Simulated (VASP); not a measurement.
# MnHg (Pm-3m) in VASP: single point with PBE

Aim: the single point of MnHg with PBE.

Everything below comes from runs of VASP 6.6.1. Logs are shortened: lines on timing, memory, paths and dates and some standing lists are left out, and cuts for length are marked.

## (1) The cell of the first run

The structure is cubic, space group Pm-3m (No. 221). Conventional cell: a = 3.315 Å, b = 3.315 Å, c = 3.315 Å, α = 90.00°, β = 90.00°, γ = 90.00°. Mn (site symmetry m-3m) has 8 Hg at 2.87 Å and 6 Mn at 3.31 to 3.32 Å within 3.8 Å. Within 3.8 Å of Hg (site symmetry m-3m) lie 8 Mn at 2.87 Å and 6 Hg at 3.31 Å.

## (2) Single point, PBE

INCAR

```
PREC = Accurate
ENCUT = 500
EDIFF = 1E-6
ISMEAR = -1
SIGMA = 0.1
LREAL = False
LASPH = True
NELM = 120
ALGO = Normal
ISIF = 2
LWAVE = False
LCHARG = False
GGA = PE
NBANDS = 20
GGA_COMPAT = False
```

KPOINTS

```
Automatic mesh
0
Gamma
  10 10 10
```

POSCAR

```
MnHg
1.0
    3.3150000000      0.0000000000      0.0000000000
    0.0000000000      3.3150000000      0.0000000000
    0.0000000000      0.0000000000      3.3150000000
Mn Hg
1 1
Direct
    0.5000000000      0.5000000000      0.5000000000
    0.0000000000      0.0000000000      0.0000000000
```

Potentials or basis: VASP PAW PBE potentials, release 64 (Mn_pv, Hg).

The run is started by

```
$ cat potpaw_PBE.64/Mn_pv/POTCAR potpaw_PBE.64/Hg/POTCAR > POTCAR
$ mpirun -np 1 vasp_std > vasp.out
```

OUTCAR:

```text
PREC = Accurate
   ENCUT = 500
   EDIFF = 1E-6
   ISMEAR = -1
   LREAL = False
   LASPH = True
   NELM = 120
   ISIF = 2
   GGA = PE

 ion  position               nearest neighbor table
   1  0.500  0.500  0.500-   2 2.87   2 2.87   2 2.87   2 2.87   2 2.87   2 2.87   2 2.87   2 2.87

   2  0.000  0.000  0.000-   1 2.87   1 2.87   1 2.87   1 2.87   1 2.87   1 2.87   1 2.87   1 2.87

  LATTYP: Found a simple cubic cell.
 ALAT       =     3.3150000000

  Lattice vectors:

 A1 = (   3.3150000000,   0.0000000000,   0.0000000000)
 A2 = (   0.0000000000,   3.3150000000,   0.0000000000)
 A3 = (   0.0000000000,   0.0000000000,   3.3150000000)

Analysis of symmetry for initial positions (statically):
=====================================================================
 Subroutine PRICEL returns:
 Original cell was already a primitive cell.

 Routine SETGRP: Setting up the symmetry group for a
 simple cubic supercell.

 Subroutine GETGRP returns: Found 48 space group operations
 (whereof 48 operations were pure point group operations)
 out of a pool of 48 trial point group operations.

The static configuration has the point symmetry O_h .

Analysis of symmetry for dynamics (positions and initial velocities):
=====================================================================
 Subroutine PRICEL returns:
 Original cell was already a primitive cell.

 Routine SETGRP: Setting up the symmetry group for a
 simple cubic supercell.

 Subroutine GETGRP returns: Found 48 space group operations
 (whereof 48 operations were pure point group operations)
 out of a pool of 48 trial point group operations.

The dynamic configuration has the point symmetry O_h .

 Subroutine INISYM returns: Found 48 space group operations
 (whereof 48 operations are pure point group operations),
 and found     1 'primitive' translations

----------------------------------------------------------------------------------------

                                     Primitive cell

  volume of cell :      36.4293

  direct lattice vectors                    reciprocal lattice vectors
     3.315000000  0.000000000  0.000000000     0.301659125  0.000000000  0.000000000
     0.000000000  3.315000000  0.000000000     0.000000000  0.301659125  0.000000000
     0.000000000  0.000000000  3.315000000     0.000000000  0.000000000  0.301659125

  length of vectors
     3.315000000  3.315000000  3.315000000     0.301659125  0.301659125  0.301659125

[... 75 lines left out ...]
   LNONCOLLINEAR =      F non collinear calculations
   LSORBIT =      F    spin-orbit coupling
   LASPH  =      T    aspherical Exc in radial PAW
   ENCUT  =  500.0 eV  36.75 Ry    6.06 a.u.   6.04  6.04  6.04*2*pi/ulx,y,z
   NELM   =    120;   NELMIN=  2; NELMDL= -5     # of ELM steps
   EDIFF  = 0.1E-05   stopping-criterion for ELM
   LREAL  =      F    real-space projection
   EDIFFG = 0.1E-04   stopping-criterion for IOM
   NSW    =      0    number of steps for IOM
   IBRION =     -1    ionic relax: 0-MD 1-quasi-New 2-CG
   NFREE  =      0    steps in history (QN), initial steepest desc. (CG)
   ISIF   =      2    stress and relaxation
   ISYM   =      2    0-nonsym 1-usesym 2-fastsym
   POTIM  = 0.5000    time-step for ionic-motion
   TEBEG  =    0.0;   TEEND  =   0.0 temperature during run
   PSTRESS=    0.0 pullay stress
   NELECT =      25.0000    total number of electrons
   NUPDOWN=      -1.0000    fix difference up-down
   EMIN   =  10.00;   EMAX   =-10.00  energy-range for DOS
   EFERMI =   0.00;   METHOD = LEGACY
   ISMEAR =    -1;   SIGMA  =   0.10  broadening in eV -4-tet -1-fermi 0-gaus
   EFERMI_NEDOS =   21; number of points for ismear=-14 and -15
   IALGO  =     38    algorithm
   IMIX   =      4    mixing-type and parameters
     AMIX     =   0.40;   BMIX     =  1.00
     AMIX_MAG =   1.60;   BMIX_MAG =  1.00
  volume/ion in A,a.u.               =      18.21       122.92
  Fermi-wavevector in a.u.,A,eV,Ry     =   1.444014  2.728790 28.370534  2.085175
  Thomas-Fermi vector in A             =   2.562356
   LORBIT       =      0    0 simple, 1 ext, 2 COOP (PROOUT), +10 PAW based schemes
   GGA     = PE    functional components
   LHFCALC =     F    Hartree Fock is set to
   AEXX    =    0.0000 exact exchange contribution
   IVDW    =     0    specifies the selected vdW correction
   LEPSILON=     F    determine dielectric tensor
   LRPA    =     F    only Hartree local field effects (RPA)
 non-spin polarized calculation
  energy-cutoff  :      500.00
  volume of cell :       36.43
 maximum number of plane-waves:       952
   NGX = 13   NGY = 13   NGZ = 13

 number of electron      24.9999959 magnetization

 Free energy of the ion-electron system (eV)
  ---------------------------------------------------
  ext. energy  EPLUGINS =         0.00000000
  ---------------------------------------------------
  free energy    TOTEN  =        -7.11574868 eV

  energy without entropy =       -6.93396929  energy(sigma->0) =       -7.02485899

 E-fermi :   4.7498     XC(G=0): -11.7294

 val. band max:        4.7480537039   @ k =   0.5000   0.2000   0.1000
 cond. band min:       4.7563751306   @ k =   0.3000   0.2000   0.2000
 fundamental gap:      0.0083214267
 Fermi energy:         4.7497936352

 k-point     1 :       0.0000    0.0000    0.0000
  band No.  band energies     occupation
      1     -42.8670      2.00000
      2     -42.8670      2.00000
      3     -42.8670      2.00000
      4      -4.0695      2.00000
      5      -2.9369      2.00000
      6      -2.9369      2.00000
[... 541 lines left out ...]
     19      17.5890      0.00000
     20      18.0752      0.00000

 [... further k-points ...]

------------------------ aborting loop because EDIFF is reached ----------------------------------------

  FORCE on cell =-STRESS in cart. coord.  units (eV):
  Direction    XX          YY          ZZ          XY          YZ          ZX
  --------------------------------------------------------------------------------------
  -------------------------------------------------------------------------------------
  Total       -3.1417647     -3.1417647     -3.1417647      0.0000000      0.0000000     -0.0000000
  in kB     -138.1763272   -138.1763272   -138.1763272      0.0000000      0.0000000     -0.0000000
  external PRESSURE =    -138.1763272 kB  Pullay stress =       0.0000000 kB

 VOLUME and BASIS-vectors are now :
 -----------------------------------------------------------------------------
  energy-cutoff  :      500.00
  volume of cell :       36.43
      direct lattice vectors                 reciprocal lattice vectors
     3.315000000  0.000000000  0.000000000     0.301659125  0.000000000  0.000000000
     0.000000000  3.315000000  0.000000000     0.000000000  0.301659125  0.000000000
     0.000000000  0.000000000  3.315000000     0.000000000  0.000000000  0.301659125

 POSITION                                       TOTAL-FORCE (eV/Angst)
 -----------------------------------------------------------------------------------
      1.65750      1.65750      1.65750         0.000000      0.000000      0.000000
      0.00000      0.00000      0.00000         0.000000      0.000000      0.000000
 -----------------------------------------------------------------------------------
    total drift:                                0.000000      0.000000     -0.000000

  FREE ENERGIE OF THE ION-ELECTRON SYSTEM (eV)
  ---------------------------------------------------
  free  energy   TOTEN  =        -7.1157486821 eV

  energy  without entropy=       -6.9339692898  energy(sigma->0) =       -7.02485899
```

OSZICAR:

```text
N       E                     dE             d eps       ncg     rms          rms(c)
DAV:   1     0.223162303080E+03    0.22316E+03   -0.14040E+04  2248   0.136E+03
DAV:   2    -0.117557551127E+01   -0.22434E+03   -0.21673E+03  2272   0.376E+02
DAV:   3    -0.811596162492E+01   -0.69404E+01   -0.68848E+01  2476   0.767E+01
DAV:   4    -0.817167536111E+01   -0.55714E-01   -0.55706E-01  2416   0.652E+00
DAV:   5    -0.817259214792E+01   -0.91679E-03   -0.91675E-03  2492   0.760E-01    0.104E+01
DAV:   6    -0.855840486904E+01   -0.38581E+00   -0.24729E+01  2416   0.337E+01    0.116E+01
DAV:   7    -0.715405767818E+01    0.14043E+01   -0.12548E+01  2436   0.266E+01    0.460E+00
DAV:   8    -0.712052993333E+01    0.33528E-01   -0.23083E-01  2336   0.367E+00    0.204E+00
DAV:   9    -0.711610293277E+01    0.44270E-02   -0.21442E-02  2440   0.130E+00    0.142E-01
DAV:  10    -0.711573503524E+01    0.36790E-03   -0.89043E-04  2388   0.352E-01    0.513E-02
DAV:  11    -0.711574770091E+01   -0.12666E-04   -0.17335E-04  2412   0.109E-01    0.275E-02
DAV:  12    -0.711574939132E+01   -0.16904E-05   -0.35860E-05  2372   0.672E-02    0.903E-03
DAV:  13    -0.711574868208E+01    0.70924E-06   -0.21396E-06  1396   0.160E-02
   1 F= -.71157487E+01 E0= -.70248590E+01  d E =-.181779E+00
```

stdout:

```text
POSCAR found type information on POSCAR MnHg
 POSCAR found :  2 types and       2 ions
 scaLAPACK will be used
 LDA part: xc-table for (Slater+PW92), standard interpolation
 POSCAR, INCAR and KPOINTS ok, starting setup
 FFT: planning ... GRIDC
 FFT: planning ... GRID_SOFT
 FFT: planning ... GRID
 WAVECAR not read
 entering main loop
```

Run time: 18 s. Hardware: 1 thread of Intel Xeon (Emerald Rapids), shared host; peak memory 0.16 GiB.

Results:

```
Free energy            : -7.1157 eV
Pressure               : -13.8 GPa
Band gap on the k mesh : zero (an odd number of electrons rules out a gap without spin polarisation)
```

Caveat: the cell stands under tension; spin-orbit coupling is left out, which moves the levels of the heavy elements; the run has no spin polarisation.
